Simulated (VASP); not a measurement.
BiSe4: single point with PBE

BiSe4:

```
CELL_PARAMETERS angstrom
3.29476 1.90223 3.69079
-3.29476 1.90223 3.69079
0.00000 -3.80446 3.69079
ATOMIC_POSITIONS crystal
Bi 0.00000 0.00000 0.00000
Se 0.50000 0.50000 0.00000
Se 0.00000 0.50000 0.50000
Se 0.50000 0.00000 0.50000
Se 0.50000 0.50000 0.50000
```

The cell was generated, and may not be a known phase.

| Quantity | Value |
| --- | --- |
| Program | VASP 6.6.1 |
| Task | single point |
| Functional | PBE |
| Potentials or basis | VASP PAW PBE potentials, release 64 (Bi_d, Se) |
| Cutoff | 500 eV |
| k mesh | 3 × 3 × 3 |
| Occupations | gaussian, width 0.2 eV |
| Spin | no spin polarisation |
| Dipole correction | no |
| Further INCAR settings | ALGO = Normal; EDIFF = 1e-06; NBANDS = 28 |

```
Pressure               : -0.4 GPa
Band gap on the k mesh : zero (an odd number of electrons rules out a gap without spin polarisation)
```

Stress tensor (GPa, compression positive):
```
-0.22  0.00  0.00
 0.00 -0.22  0.00
 0.00  0.00 -0.75
```

Levels at points of the mesh, in eV from the Fermi level:
```
           k point  band 17  band 18  band 19  band 20  band 21  band 22
(0.00, 0.00, 0.00)    -0.56    -0.36    -0.36     0.07     2.98     2.98
```

Wall time 27 s on 1 thread of Intel Xeon 8481C, on a shared host, peak memory 0.24 GiB.

Caveat: the k points lie up to 0.41 Å⁻¹ apart, too coarse for converged energies and pressures of a metal; spin-orbit coupling is left out, which moves the levels of the heavy elements; an odd number of electrons without spin polarisation forces a metal; a magnetic or distorted state may lie lower.
